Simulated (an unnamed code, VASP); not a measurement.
# One calculation of Ta, two programs

Contents of INCAR:

```
SYSTEM = Ta
ALGO     = Normal         ! electronic algorithm
EDIFF    = 1E-6           ! SCF threshold, eV
EDIFFG   = -0.04          ! ionic threshold
ENCUT    = 600            ! plane-wave cutoff, eV
GGA      = PE             ! functional
IBRION   = 2              ! ionic algorithm
ISIF     = 3              ! what is computed and relaxed
ISMEAR   = 0              ! smearing method
LASPH    = .TRUE.         ! aspherical terms in the spheres
LCHARG   = .FALSE.        ! write CHGCAR
LREAL    = .FALSE.        ! projectors in reciprocal space
LWAVE    = .FALSE.        ! write WAVECAR
NELM     = 80             ! most SCF steps
NSW      = 90             ! ionic steps
PREC     = Accurate       ! precision mode
SIGMA    = 0.1            ! smearing width, eV
```

Contents of KPOINTS:

```
k-points
0
G
  6 6 4
  0 0 0
```

Contents of POSCAR:

```
Ta
1.0
    4.6330780806      0.0000000000      0.0000000000
   -2.3165390403      4.0123633155      0.0000000000
    0.0000000000      0.0000000000      4.7982132994
Ta
4
Direct
    0.0000000000      0.0000000000      0.2500000000
    0.0000000000      0.0000000000      0.7500000000
    0.3333333333      0.6666666667      0.7500000000
    0.6666666667      0.3333333333      0.2500000000
```

Input for the unnamed code:

```yaml
crystal:
  lattice:
    - [4.6330780806, 0.0, 0.0]
    - [-2.3165390403, 4.0123633155, 0.0]
    - [0.0, 0.0, 4.7982132994]
  atoms:
    - { symbol: Ta, position: [0.0, 0.0, 0.25] }
    - { symbol: Ta, position: [0.0, 0.0, 0.75] }
    - { symbol: Ta, position: [0.3333333333, 0.6666666667, 0.75] }
    - { symbol: Ta, position: [0.6666666667, 0.3333333333, 0.25] }
basis:
  ecutwfc: 420
kpoints:
  mp_grid: { grid: [6, 6, 4] }
hamiltonian:
  xc: pbe
scf:
  occupations: { method: gaussian, width: 0.1 }
  lower_state_search: "off"
output:
  forces: true
  stress: true
  eigenvalues: true
relax:
  adjacent_minimum: "off"
  f_tol: 0.04
  max_steps: 70
  cell: { stress_tol: 0.4 }
```

Alike in both runs: task relaxation of cell and atoms; functional PBE; k mesh 6 × 6 × 4; occupations gaussian, width 0.1 eV; no spin polarisation.

|  | VASP | unnamed code |
| --- | --- | --- |
| version | VASP 6.6.1 | unnamed code |
| potentials or method | VASP PAW PBE potentials, release 64 (Ta_pv) | scalar-relativistic, plane waves, PAW |
| plane-wave cutoff (eV) | 600 | 420 |
| valence electrons in the cell | 44 | 52 |

VASP gave:

| Property | Result |
| --- | --- |
| gap on the k mesh at the Fermi level, each at its own relaxed structure (eV) | none |
| relaxed volume (Å³/atom) | 22.51 |
| relaxed length of the cell vector where the two differ most in proportion (Å) | 4.856 |

Q: What did the unnamed code give for the same quantities?

A: gap on the k mesh at the Fermi level, each at its own relaxed structure (eV): none; relaxed volume (Å³/atom): 22.47; relaxed length of the cell vector where the two differ most in proportion (Å): 4.848.

A gap of «none» marks a metal or a gap that the smearing closes. VASP's potentials hold 44 valence electrons a cell and the unnamed code's 52, so a difference there can come from the potentials and not from the codes.

Spin-orbit coupling is off throughout.
